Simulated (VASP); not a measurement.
# SnO in VASP: single point with PBE+D3(BJ)

Aim: the single point of SnO with PBE+D3(BJ).

Program: VASP 6.6.1. These are calculated values, not measurements. Logs are shortened: lines on timing, memory, paths and dates and some standing lists are left out, and cuts for length are marked.

### 1 The cell of the first run

The cell holds a slab with vacuum, 8 atoms: a = 3.820 Å, b = 3.820 Å, c = 22.226 Å, α = 90.00°, β = 90.00°, γ = 90.00°.

### 2 Single point, PBE+D3(BJ) (layers slid over each other)

INCAR

```
ALGO = Normal
DIPOL = 0.5 0.5 0.394
EDIFF = 1E-6
ENCUT = 1000
GGA = PE
GGA_COMPAT = False
IDIPOL = 3
ISIF = 2
ISMEAR = 0
IVDW = 12
LASPH = True
LCHARG = False
LDIPOL = True
LREAL = False
LWAVE = False
NBANDS = 50
NELM = 120
NELMDL = -8
PREC = Accurate
SIGMA = 0.05
```

KPOINTS

```
k-points
0
Gamma
  7 7 1
```

POSCAR

```
SnO
1.0
    3.8201636883      0.0000000000      0.0000000000
    0.0000000000      3.8201636883      0.0000000000
    0.0000000000      0.0000000000     22.2260802162
Sn O
4 4
Direct
    0.7500000000      0.2500000000      0.2024648501
    0.2500000000      0.7500000000      0.3087831971
    0.3750000000      0.8750000000      0.4797535150
    0.8750000000      0.3750000000      0.5860718620
    0.2500000000      0.2500000000      0.2556240236
    0.7500000000      0.7500000000      0.2556240236
    0.8750000000      0.8750000000      0.5329126885
    0.3750000000      0.3750000000      0.5329126885
```

Potentials or basis: VASP PAW PBE potentials, release 64 (Sn_d, O_h).

Command:

```sh
$ cat potpaw_PBE.64/Sn_d/POTCAR potpaw_PBE.64/O_h/POTCAR > POTCAR
$ mpirun -np 1 vasp_std > vasp.out
```

OUTCAR:

```text
EDIFF = 1E-6
   ENCUT = 1000
   GGA = PE
   ISIF = 2
   ISMEAR = 0
   IVDW = 12
   LASPH = True
   LREAL = False
   NELM = 120
   NELMDL = -8
   PREC = Accurate
 IVDW          = 12

 ion  position               nearest neighbor table
   1  0.750  0.250  0.202-   5 2.25   6 2.25   6 2.25   5 2.25   2 3.59   2 3.59   2 3.59   2 3.59

   2  0.250  0.750  0.309-   5 2.25   6 2.25   5 2.25   6 2.25   1 3.59   1 3.59   1 3.59   1 3.59

   3  0.375  0.875  0.480-   7 2.25   8 2.25   8 2.25   7 2.25   4 3.59   4 3.59   4 3.59   4 3.59

   4  0.875  0.375  0.586-   7 2.25   8 2.25   7 2.25   8 2.25   3 3.59   3 3.59   3 3.59   3 3.59

   5  0.250  0.250  0.256-   1 2.25   2 2.25   2 2.25   1 2.25
   6  0.750  0.750  0.256-   1 2.25   2 2.25   1 2.25   2 2.25
   7  0.875  0.875  0.533-   3 2.25   4 2.25   4 2.25   3 2.25
   8  0.375  0.375  0.533-   3 2.25   4 2.25   3 2.25   4 2.25

  LATTYP: Found a simple tetragonal cell.
 ALAT       =     3.8201636883
 C/A-ratio  =     5.8180962989

  Lattice vectors:

 A1 = (   3.8201636883,   0.0000000000,   0.0000000000)
 A2 = (   0.0000000000,   3.8201636883,   0.0000000000)
 A3 = (   0.0000000000,   0.0000000000,  22.2260802162)

Analysis of symmetry for initial positions (statically):
=====================================================================
 Subroutine PRICEL returns:
 Original cell was already a primitive cell.

 Routine SETGRP: Setting up the symmetry group for a
 simple tetragonal supercell.

 Subroutine GETGRP returns: Found  4 space group operations
 (whereof  1 operations were pure point group operations)
 out of a pool of 16 trial point group operations.

The static configuration has the point symmetry C_1 .
 The point group associated with its full space group is C_2h.

Analysis of symmetry for dynamics (positions and initial velocities):
=====================================================================
 Subroutine PRICEL returns:
 Original cell was already a primitive cell.

 Routine SETGRP: Setting up the symmetry group for a
 simple tetragonal supercell.

 Subroutine GETGRP returns: Found  4 space group operations
 (whereof  1 operations were pure point group operations)
 out of a pool of 16 trial point group operations.

The dynamic configuration has the point symmetry C_1 .
 The point group associated with its full space group is C_2h.

 Subroutine INISYM returns: Found  4 space group operations
 (whereof  1 operations are pure point group operations),
[... 111 lines left out ...]
   NUPDOWN=      -1.0000    fix difference up-down
   EMIN   =  10.00;   EMAX   =-10.00  energy-range for DOS
   EFERMI =   0.00;   METHOD = LEGACY
   ISMEAR =     0;   SIGMA  =   0.05  broadening in eV -4-tet -1-fermi 0-gaus
   EFERMI_NEDOS =   21; number of points for ismear=-14 and -15
   IALGO  =     38    algorithm
   IMIX   =      4    mixing-type and parameters
     AMIX     =   0.40;   BMIX     =  1.00
     AMIX_MAG =   1.60;   BMIX_MAG =  1.00
  volume/ion in A,a.u.               =      40.54       273.61
  Fermi-wavevector in a.u.,A,eV,Ry     =   1.026666  1.940118 14.341129  1.054043
  Thomas-Fermi vector in A             =   2.160571
   LORBIT       =      0    0 simple, 1 ext, 2 COOP (PROOUT), +10 PAW based schemes
   GGA     = PE    functional components
   LHFCALC =     F    Hartree Fock is set to
   AEXX    =    0.0000 exact exchange contribution
   IVDW    =    12    specifies the selected vdW correction
   LEPSILON=     F    determine dielectric tensor
   LRPA    =     F    only Hartree local field effects (RPA)
 non-spin polarized calculation
 Gauss-broadening in eV      SIGMA  =   0.05
  energy-cutoff  :     1000.00
  volume of cell :      324.36
 maximum number of plane-waves:     23352
   NGX = 19   NGY = 19   NGZ =115

 dipolmoment           0.000000      0.000000      0.000034 electrons x Angstroem

 number of electron      79.9999988 magnetization

 dipolmoment           0.000000      0.000000     -0.000001 electrons x Angstroem

 Free energy of the ion-electron system (eV)
  ---------------------------------------------------
  ext. energy  EPLUGINS =         0.00000000
  ---------------------------------------------------
  free energy    TOTEN  =       -45.08010408 eV

  energy without entropy =      -45.08010408  energy(sigma->0) =      -45.08010408

 E-fermi :   0.3596     XC(G=0):  -5.2628

 val. band max:        0.0633429797   @ k =  -0.1429   0.1429   0.0000
 cond. band min:       2.1686015530   @ k =   0.4286   0.0000   0.0000
 fundamental gap:      2.1052585733
 Fermi energy:         0.3595662461

 k-point     1 :       0.0000    0.0000    0.0000
  band No.  band energies     occupation
      1     -20.9403      2.00000
      2     -20.9401      2.00000
      3     -20.5801      2.00000
      4     -20.5800      2.00000
      5     -20.5453      2.00000
      6     -20.5450      2.00000
[... 837 lines left out ...]
     49       5.8987      0.00000
     50       6.3328      0.00000

------------------------ aborting loop because EDIFF is reached ----------------------------------------

 vacuum level on the upper side and lower side of the slab       (xc-potential included)        -0.142        -0.142

 Edisp (eV)   -1.27275

 E8    (eV) :    -0.5625

  FORCE on cell =-STRESS in cart. coord.  units (eV):
  Direction    XX          YY          ZZ          XY          YZ          ZX
  --------------------------------------------------------------------------------------
  -------------------------------------------------------------------------------------
  Total       0.50688     0.50688     1.23180     0.04075     0.45976     0.45976
  in kB       2.50376     2.50376     6.08447     0.20129     2.27098     2.27098
  external pressure =        3.70 kB  Pullay stress =        0.00 kB

 VOLUME and BASIS-vectors are now :
 -----------------------------------------------------------------------------
  energy-cutoff  :     1000.00
  volume of cell :      324.36
      direct lattice vectors                 reciprocal lattice vectors
     3.820163688  0.000000000  0.000000000     0.261768888  0.000000000  0.000000000
     0.000000000  3.820163688  0.000000000     0.000000000  0.261768888  0.000000000
     0.000000000  0.000000000 22.226080216     0.000000000  0.000000000  0.044992189

 POSITION                                       TOTAL-FORCE (eV/Angst)
 -----------------------------------------------------------------------------------
      2.86512      0.95504      4.50000        -0.008724     -0.008724     -0.071964
      0.95504      2.86512      6.86304        -0.058105     -0.058105     -0.142009
      1.43256      3.34264     10.66304         0.058105      0.058105      0.142009
      3.34264      1.43256     13.02608         0.008724      0.008724      0.071964
      0.95504      0.95504      5.68152         0.017482     -0.044132     -0.007521
      2.86512      2.86512      5.68152        -0.044132      0.017482     -0.007521
      3.34264      3.34264     11.84456         0.044132     -0.017482      0.007521
      1.43256      1.43256     11.84456        -0.017482      0.044132      0.007521
 -----------------------------------------------------------------------------------
    total drift:                               -0.000000     -0.000000     -0.000361

  FREE ENERGIE OF THE ION-ELECTRON SYSTEM (eV)
  ---------------------------------------------------
  free  energy   TOTEN  =       -46.3528533252 eV

  energy  without entropy=      -46.3528533252  energy(sigma->0) =      -46.35285333

 vacuum level on the upper side and lower side of the slab         4.947         4.947
```

OSZICAR:

```text
N       E                     dE             d eps       ncg     rms          rms(c)
DAV:   1     0.121626032108E+04    0.12163E+04   -0.51172E+04  1700   0.274E+03
DAV:   2     0.271438232352E+03   -0.94482E+03   -0.91514E+03  1664   0.706E+02
DAV:   3    -0.180380523523E+01   -0.27324E+03   -0.26061E+03  2270   0.271E+02
[... 18 lines left out ...]
DAV:  22    -0.450800656996E+02   -0.28937E-04   -0.16338E-06  1422   0.103E-02    0.384E-03
DAV:  23    -0.450800965196E+02   -0.30820E-04   -0.16836E-06  1300   0.641E-03    0.881E-04
DAV:  24    -0.450801018510E+02   -0.53314E-05   -0.26062E-07  1182   0.443E-03    0.990E-04
DAV:  25    -0.450801039083E+02   -0.20573E-05   -0.35258E-07  1202   0.365E-03    0.269E-04
DAV:  26    -0.450801040774E+02   -0.16908E-06   -0.96056E-08  1144   0.278E-03
   1 F= -.46352853E+02 E0= -.46352853E+02  d E =-.117551E-17
```

It took 30 min on 1 thread of Intel Xeon Platinum 8488C (Sapphire Rapids), shared host; peak memory 1 GiB.

What came out:

```
Free energy                : -46.3529 eV
Largest force              : 0.164 eV/Å
Band gap on the k mesh     : 2.11 eV (least direct gap 2.36 eV)
Dispersion energy per atom : -0.159 eV
```

Forces in eV/Å, atoms in the order of the input:
```
Sn  -0.009 -0.009 -0.072
Sn  -0.058 -0.058 -0.142
Sn   0.058  0.058  0.142
Sn   0.009  0.009  0.072
O    0.017 -0.044 -0.008
O   -0.044  0.017 -0.008
O    0.044 -0.017  0.008
O   -0.017  0.044  0.008
```

Levels at points of the mesh, in eV from the valence-band top:
```
           k point  band 38  band 39  band 40  band 41  band 42  band 43
(0.00, 0.00, 0.00)    -2.09    -0.88    -0.06     2.40     2.71     2.72
```

Caveat: the cell differs from its parent crystal (layers slid over each other); spin-orbit coupling is left out, which moves the levels of the heavy elements.
